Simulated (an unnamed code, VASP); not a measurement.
## Two plane-wave programs on InPd

```xyz
2
Lattice="3.2277 0.0000 0.0000 0.0000 3.2277 0.0000 0.0000 0.0000 3.2277" Properties=species:S:1:pos:R:3 pbc="T T T"
In    0.0000    0.0000    0.0000
Pd    1.6138    1.6138    1.6138
```

Alike in both runs: task single point; functional HSE06; k mesh 6 × 6 × 6; occupations fermi-dirac, width 0.05 eV; no spin polarisation.

```csv
,VASP,unnamed code
version,VASP 6.6.1,unnamed code
potentials or method,"VASP PAW PBE potentials, release 64 (In_d, Pd)",unnamed-code PAW
plane-wave cutoff (eV),520,420
valence electrons in the cell,23,31
```

VASP gave:

* gap on the k mesh at the Fermi level (eV): none
* pressure (GPa): 6.1

Which values does the unnamed code return?

gap on the k mesh at the Fermi level (eV): none; pressure (GPa): 5.8.

A gap of «none» marks a metal or a gap that the smearing closes. VASP's potentials hold 23 valence electrons a cell and the unnamed code's 31, so a difference there can come from the potentials and not from the codes.

Time and hardware:

|  | VASP | unnamed code |
| --- | --- | --- |
| wall time | not given | 21 s |
| run on | 1 core | 2 threads |
| processor | Intel Xeon Platinum 8375C (Ice Lake) | AMD EPYC 7R13 (Zen 3) |
| GPUs | none | 1 NVIDIA H100 GPU |
| launch command | `mpirun -np 1 vasp_std > vasp.out` | not recorded |

Each run was timed once on a shared host, so it is rough. A time includes anything else that the run computed. The unnamed code was a development build. These times show the scale of the cost.
